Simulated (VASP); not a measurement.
# H3CCl in VASP: a series of runs

The runs below take H3CCl through single point, relaxation of the atoms, with PBE+D3(BJ).

Everything below comes from runs of VASP 6.6.1. Logs are shortened: lines on timing, memory, paths and dates and some standing lists are left out, and cuts for length are marked.

**1. The cell of the first run**

The cell holds a disordered packing, 40 atoms: a = 9.854 Å, b = 9.854 Å, c = 9.854 Å, α = 90.00°, β = 90.00°, γ = 90.00°.

**2. Single point, PBE+D3(BJ)**

Contents of INCAR:

```
SYSTEM = H3CCl
PREC = Accurate
ENCUT = 520
EDIFF = 1E-6
ISMEAR = -1
SIGMA = 0.05
LREAL = Auto
LASPH = .True.
NELM = 100
ALGO = Normal
ISIF = 2
LWAVE = .False.
LCHARG = .True.
GGA = PE
IVDW = 12
LELF = .True.
LVHAR = .True.
NBANDS = 82
```

Contents of KPOINTS:

```
regular mesh
0
Gamma
  1 1 1
  0 0 0
```

Contents of POSCAR:

```
H3CCl
1.0
    9.8538750000      0.0000000000      0.0000000000
    0.0000000000      9.8538750000      0.0000000000
    0.0000000000      0.0000000000      9.8538750000
C Cl H
8 8 24
Direct
    0.6948636958      0.8003856351      0.7009932641
    0.0247212391      0.3986046099      0.5860131167
    0.3949816696      0.3526024026      0.6223034086
    0.9696794408      0.8589615760      0.9045375550
    0.1253212569      0.5095355888      0.9148076264
    0.5755908209      0.4813436338      0.0129187756
    0.4691555353      0.1247225076      0.0520810341
    0.3063058949      0.7061993378      0.4069870990
    0.6104705002      0.6678489427      0.6025548325
   -0.0052162220      0.2261749819      0.5389351905
    0.3439053164      0.1949385394      0.5222919917
    0.8941254075      0.9979728787      0.9976176885
   -0.0624322919      0.4338496277      0.9493118190
    0.5983838845      0.6567771562      0.0243559006
    0.5464043333      0.1406756225      0.2169501846
    0.4085600842      0.5750428131      0.3300528980
    0.6405500374      0.8897819386      0.6877497431
    0.7087161142      0.7601273611      0.8022833657
    0.7861577298      0.8091740559      0.6378404435
   -0.0479100861      0.4045718055      0.6743134046
    0.1136507212      0.4074234755      0.6414227905
    0.0023645520      0.4646598419      0.4977838668
    0.4531313823      0.4181400718      0.5552840887
    0.2871154749      0.3875429717      0.6250738923
    0.4403445345      0.3309155028      0.7201329426
    1.0626479431      0.8460123555      0.9515545915
    0.9243876140      0.7668962718      0.9386967056
    1.0011391458      0.8818459743      0.8022021793
    0.1273509152      0.6030318022      0.9770775456
    0.2101609773      0.4433890221      0.9158529005
    0.1011480255      0.5271225787      0.8065862415
    0.6291839505      0.4190635664     -0.0712410092
    0.6217858457      0.4172064289      0.0831449557
    0.4751430275      0.4637972371      0.0323121615
    0.4378784996      0.2421788383      0.0181755908
    0.5247783232      0.0819170123     -0.0338547018
    0.3731425454      0.0798569091      0.0967538151
    0.3578389212      0.7799368269      0.4790501199
    0.2597962730      0.7715340412      0.3122832388
    0.2264794307      0.6539051896      0.4441399957
```

Potentials or basis: VASP PAW PBE potentials, release 64 (C, Cl, H).

The run is started by

```sh
cat potpaw_PBE.64/C/POTCAR potpaw_PBE.64/Cl/POTCAR potpaw_PBE.64/H/POTCAR > POTCAR
mpirun -np 1 vasp_gam > vasp.out
```

OUTCAR:

```text
SYSTEM = H3CCl
   PREC = Accurate
   ENCUT = 520
   EDIFF = 1E-6
   ISMEAR = -1
   LREAL = Auto
   LASPH = .True.
   NELM = 100
   ISIF = 2
   GGA = PE
   IVDW = 12
 IVDW          = 12

 ion  position               nearest neighbor table
   1  0.695  0.800  0.701-  17 1.04  18 1.08  19 1.10   9 1.83
   2  0.025  0.399  0.586-  21 1.04  22 1.11  20 1.13  10 1.79
   3  0.395  0.353  0.622-  25 1.08  23 1.09  24 1.12  11 1.91
   4  0.970  0.859  0.905-  26 1.03  27 1.07  28 1.08  12 1.81
   5  0.125  0.510  0.915-  30 1.06  31 1.11  29 1.11  13 2.02
   6  0.576  0.481  0.013-  34 1.02  33 1.04  32 1.16  14 1.75
   7  0.469  0.125  0.052-  36 1.09  37 1.13  35 1.24  15 1.80
   8  0.306  0.706  0.407-  40 1.01  38 1.14  39 1.22  16 1.81
   9  0.610  0.668  0.603-   1 1.83
  10  0.995  0.226  0.539-   2 1.79
  11  0.344  0.195  0.522-   3 1.91
  12  0.894  0.998  0.998-   4 1.81
  13  0.938  0.434  0.949-   5 2.02
  14  0.598  0.657  0.024-   6 1.75
[... 24 lines left out ...]
  39  0.260  0.772  0.312-   8 1.22
  40  0.226  0.654  0.444-   8 1.01

  LATTYP: Found a simple cubic cell.
 ALAT       =     9.8538750000

  Lattice vectors:

 A1 = (   9.8538750000,   0.0000000000,   0.0000000000)
 A2 = (   0.0000000000,   9.8538750000,   0.0000000000)
 A3 = (   0.0000000000,   0.0000000000,   9.8538750000)

Analysis of symmetry for initial positions (statically):
=====================================================================
 Subroutine PRICEL returns:
 Original cell was already a primitive cell.

 Routine SETGRP: Setting up the symmetry group for a
 simple cubic supercell.

 Subroutine GETGRP returns: Found  1 space group operations
 (whereof  1 operations were pure point group operations)
 out of a pool of 48 trial point group operations.

The static configuration has the point symmetry C_1 .

Analysis of symmetry for dynamics (positions and initial velocities):
=====================================================================
 Subroutine PRICEL returns:
 Original cell was already a primitive cell.

 Routine SETGRP: Setting up the symmetry group for a
 simple cubic supercell.

 Subroutine GETGRP returns: Found  1 space group operations
 (whereof  1 operations were pure point group operations)
 out of a pool of 48 trial point group operations.

The dynamic configuration has the point symmetry C_1 .

[... 152 lines left out ...]
   EDIFFG = 0.1E-04   stopping-criterion for IOM
   NSW    =      0    number of steps for IOM
   IBRION =     -1    ionic relax: 0-MD 1-quasi-New 2-CG
   NFREE  =      0    steps in history (QN), initial steepest desc. (CG)
   ISIF   =      2    stress and relaxation
   ISYM   =      2    0-nonsym 1-usesym 2-fastsym
   POTIM  = 0.5000    time-step for ionic-motion
   TEBEG  =    0.0;   TEEND  =   0.0 temperature during run
   PSTRESS=    0.0 pullay stress
   NELECT =     112.0000    total number of electrons
   NUPDOWN=      -1.0000    fix difference up-down
   EMIN   =  10.00;   EMAX   =-10.00  energy-range for DOS
   EFERMI =   0.00;   METHOD = LEGACY
   ISMEAR =    -1;   SIGMA  =   0.05  broadening in eV -4-tet -1-fermi 0-gaus
   EFERMI_NEDOS =   21; number of points for ismear=-14 and -15
   IALGO  =     38    algorithm
   IMIX   =      4    mixing-type and parameters
     AMIX     =   0.40;   BMIX     =  1.00
     AMIX_MAG =   1.60;   BMIX_MAG =  1.00
  volume/ion in A,a.u.               =      23.92       161.42
  Fermi-wavevector in a.u.,A,eV,Ry     =   0.800830  1.513350  8.725811  0.641329
  Thomas-Fermi vector in A             =   1.908201
   LORBIT       =      0    0 simple, 1 ext, 2 COOP (PROOUT), +10 PAW based schemes
   GGA     = PE    functional components
   LHFCALC =     F    Hartree Fock is set to
   AEXX    =    0.0000 exact exchange contribution
   IVDW    =    12    specifies the selected vdW correction
   LEPSILON=     F    determine dielectric tensor
   LRPA    =     F    only Hartree local field effects (RPA)
 non-spin polarized calculation
  energy-cutoff  :      520.00
  volume of cell :      956.80
 maximum number of plane-waves:     12839
 NGX is ok and might be reduce to    80

 number of electron     112.0000001 magnetization

 Free energy of the ion-electron system (eV)
  ---------------------------------------------------
  ext. energy  EPLUGINS =         0.00000000
  ---------------------------------------------------
  free energy    TOTEN  =      -175.52730545 eV

  energy without entropy =     -175.52730545  energy(sigma->0) =     -175.52730545

 E-fermi :  -2.5902     XC(G=0):  -4.9643

 val. band max:       -3.8285848915   @ k =   0.0000   0.0000   0.0000
 cond. band min:      -0.3109309508   @ k =   0.0000   0.0000   0.0000
 fundamental gap:      3.5176539407
 Fermi energy:        -2.5902031896

 k-point     1 :       0.0000    0.0000    0.0000
  band No.  band energies     occupation
      1     -19.1245      2.00000
      2     -18.7734      2.00000
      3     -18.7646      2.00000
      4     -18.7358      2.00000
      5     -18.6706      2.00000
      6     -18.5561      2.00000
[... 60 lines left out ...]
     67       2.5056      0.00000
     68       2.6471      0.00000
 [bands above 68 left out]

------------------------ aborting loop because EDIFF is reached ----------------------------------------

 Edisp (eV)   -1.38040

 E8    (eV) :    -0.3639

  FORCE on cell =-STRESS in cart. coord.  units (eV):
  Direction    XX          YY          ZZ          XY          YZ          ZX
  --------------------------------------------------------------------------------------
  -------------------------------------------------------------------------------------
  Total       5.41650    -5.62096    -4.56464     0.73063    -2.07176     3.13603
  in kB       9.07002    -9.41240    -7.64356     1.22344    -3.46920     5.25134
  external pressure =       -2.66 kB  Pullay stress =        0.00 kB

 VOLUME and BASIS-vectors are now :
 -----------------------------------------------------------------------------
  energy-cutoff  :      520.00
  volume of cell :      956.80
      direct lattice vectors                 reciprocal lattice vectors
     9.853875000  0.000000000  0.000000000     0.101482919  0.000000000  0.000000000
     0.000000000  9.853875000  0.000000000     0.000000000  0.101482919  0.000000000
     0.000000000  0.000000000  9.853875000     0.000000000  0.000000000  0.101482919

 POSITION                                       TOTAL-FORCE (eV/Angst)
 -----------------------------------------------------------------------------------
      6.84710      7.88690      6.90750         1.116154     -2.184860     -1.540189
      0.24360      3.92780      5.77450        -3.370260     -0.798015      0.443848
      3.89210      3.47450      6.13210        -2.212289     -0.808995     -1.413629
      9.55510      8.46410      8.91320        -0.172111      1.067000      0.942970
      1.23490      5.02090      9.01440        -3.370266      0.886708     -1.046856
      5.67180      4.74310      0.12730         2.425969     -0.967892     -2.081672
[... 32 lines left out ...]
      2.56000      7.60260      3.07720         1.166645     -1.271334      2.125181
      2.23170      6.44350      4.37650        -2.657693     -1.484967      1.792338
 -----------------------------------------------------------------------------------
    total drift:                                0.004469     -0.008678     -0.019595

  FREE ENERGIE OF THE ION-ELECTRON SYSTEM (eV)
  ---------------------------------------------------
  free  energy   TOTEN  =      -176.9077078203 eV

  energy  without entropy=     -176.9077078203  energy(sigma->0) =     -176.90770782
```

OSZICAR:

```text
N       E                     dE             d eps       ncg     rms          rms(c)
DAV:   1     0.870484604810E+03    0.87048E+03   -0.47984E+04   172   0.113E+03
DAV:   2    -0.436297367310E+02   -0.91411E+03   -0.86646E+03   214   0.227E+02
DAV:   3    -0.187224345290E+03   -0.14359E+03   -0.14265E+03   208   0.965E+01
[... 11 lines left out ...]
DAV:  15    -0.175527333715E+03    0.54992E-04   -0.57272E-05   184   0.361E-02    0.156E-02
DAV:  16    -0.175527315924E+03    0.17790E-04   -0.32744E-05   192   0.229E-02    0.866E-03
DAV:  17    -0.175527307655E+03    0.82693E-05   -0.83316E-06   208   0.135E-02    0.803E-03
DAV:  18    -0.175527305987E+03    0.16683E-05   -0.22852E-06   160   0.615E-03    0.321E-03
DAV:  19    -0.175527305445E+03    0.54117E-06   -0.63238E-07   128   0.359E-03
   1 F= -.17690771E+03 E0= -.17690771E+03  d E =-.451804E-10
```

Run time: 1.7 min. Hardware: 1 thread of Intel Xeon 6975P-C (Granite Rapids), shared host; peak memory 0.88 GiB.

Results:

* Free energy: -176.9077 eV
* Pressure: -0.3 GPa
* Largest force: 5.179 eV/Å
* Band gap on the k mesh: 3.52 eV
* Dispersion energy per atom: -0.035 eV

Forces in eV/Å, atoms in the order of the input:
```
C    1.116 -2.185 -1.540
C   -3.370 -0.798  0.444
C   -2.212 -0.809 -1.414
C   -0.172  1.067  0.943
C   -3.370  0.887 -1.047
C    2.426 -0.968 -2.082
C   -2.543  3.342  0.897
C    1.459  3.436 -3.591
Cl  -0.258  0.129  0.315
Cl   0.183 -0.225 -0.349
Cl   1.141  0.704  0.808
Cl  -0.026 -0.274 -0.633
Cl   2.318  0.428  0.124
Cl   0.572  0.037 -0.060
Cl   1.015  0.045 -0.392
Cl   0.119  0.495  0.351
H   -1.295  1.653  0.233
H    0.084  0.258  0.240
H    0.367  0.203  0.721
H   -0.053  0.784 -1.067
H    2.381  0.252  0.115
H    0.355 -0.096  0.681
H    0.264 -0.105 -0.028
H    1.167  0.456  0.652
H    0.096 -0.326  0.105
H    2.473  0.105  1.242
H   -1.316 -0.862 -0.766
H   -0.965 -0.009 -0.762
H    0.189 -0.645 -0.259
H    0.524 -1.184  0.879
H    0.426  0.599  0.500
H   -1.365  1.727 -0.205
H    1.313 -0.114  2.750
H   -2.919 -0.602 -0.386
H    0.721 -2.799  0.713
H    0.153 -0.562  0.530
H    0.676 -0.094 -1.832
H   -0.183 -1.195 -0.749
H    1.167 -1.271  2.125
H   -2.658 -1.485  1.792
```

Levels at points of the mesh, in eV from the valence-band top:
```
           k point  band 54  band 55  band 56  band 57  band 58  band 59
(0.00, 0.00, 0.00)    -0.45    -0.39     0.00     3.52     4.70     4.83
```

Caveat: the k points lie up to 0.64 Å⁻¹ apart; the atoms stand as in a frame of molecular dynamics.

(Part 1 of 3 ends here.)
